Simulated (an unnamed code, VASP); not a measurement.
Cs3SI in VASP and in the unnamed code

INCAR

```
ALGO = Normal ; EDIFF = 1E-7
EDIFFG = -0.04 ; ENCUT = 600
GGA = PE ; IBRION = 2
ISIF = 3 ; ISMEAR = 0
LASPH = T ; LCHARG = F
LREAL = F ; LWAVE = F
NELM = 60 ; NSW = 90
PREC = Accurate ; SIGMA = 0.1
```

Contents of KPOINTS:

```
k-points
0
Gamma
  4 4 4
```

File POSCAR:

```
Cs3SI
1.0
    6.2640379500      0.0000000000      0.0000000000
    0.0000000000      6.2640379500      0.0000000000
    0.0000000000      0.0000000000      6.2640379500
Cs S I
3 1 1
Direct
    0.0000000000      0.5000000000      0.5000000000
    0.5000000000      0.0000000000      0.5000000000
    0.5000000000      0.5000000000      0.0000000000
    0.5000000000      0.5000000000      0.5000000000
    0.0000000000      0.0000000000      0.0000000000
```

Input for the unnamed code:

```yaml
crystal:
  lattice:
    - [6.26403795, 0.0, 0.0]
    - [0.0, 6.26403795, 0.0]
    - [0.0, 0.0, 6.26403795]
  atoms:
    - { symbol: Cs, position: [0.0, 0.5, 0.5] }
    - { symbol: Cs, position: [0.5, 0.0, 0.5] }
    - { symbol: Cs, position: [0.5, 0.5, 0.0] }
    - { symbol: S, position: [0.5, 0.5, 0.5] }
    - { symbol: I, position: [0.0, 0.0, 0.0] }
basis:
  ecutwfc: 420
kpoints:
  mp_grid: { grid: [4, 4, 4] }
hamiltonian:
  xc: pbe
scf:
  occupations: { method: gaussian, width: 0.1 }
  lower_state_search: "off"
output:
  forces: true
  stress: true
  eigenvalues: true
relax:
  adjacent_minimum: "off"
  f_tol: 0.04
  max_steps: 70
  cell: { stress_tol: 0.4 }
```

Alike in both runs: task relaxation of cell and atoms; functional PBE; k mesh 4 × 4 × 4; occupations gaussian, width 0.1 eV; no spin polarisation.

|  | VASP | unnamed code |
| --- | --- | --- |
| version | VASP 6.6.1 | unnamed code |
| potentials or method | VASP PAW PBE potentials, release 64 (Cs_sv, S, I), cutoff 600 eV | scalar-relativistic, plane waves, PAW |
| valence electrons in the cell | 40 | 50 |

VASP gave:

* gap on the k mesh at the Fermi level, each at its own relaxed structure (eV): 1.06
* relaxed volume (Å³/atom): 60.36
* relaxed length of the cell vector where the two differ most in proportion (Å): 6.708

Problem. Estimate the unnamed code's values.

Solution. gap on the k mesh at the Fermi level, each at its own relaxed structure (eV): 1.08; relaxed volume (Å³/atom): 57.88; relaxed length of the cell vector where the two differ most in proportion (Å): 6.614.

VASP's potentials hold 40 valence electrons a cell and the unnamed code's 50, so a difference there can come from the potentials and not from the codes.

Neither program's run includes spin-orbit coupling. Noted on VASP's run: the volume moved by over 15 %.

Cost of the runs:

- unnamed code: 31 s of wall time on 1 thread of an Arm Neoverse V1, started by `dft run input.yaml --threads 1 --pin off --max-ram 2048MiB --backend cpu --events-out ev --progress --plain --runs-dir out`.

Each time is that of a single run on a host shared with other jobs, which can slow it. The unnamed code's time covers its whole relaxation, of 4 steps. The unnamed code was a development build.
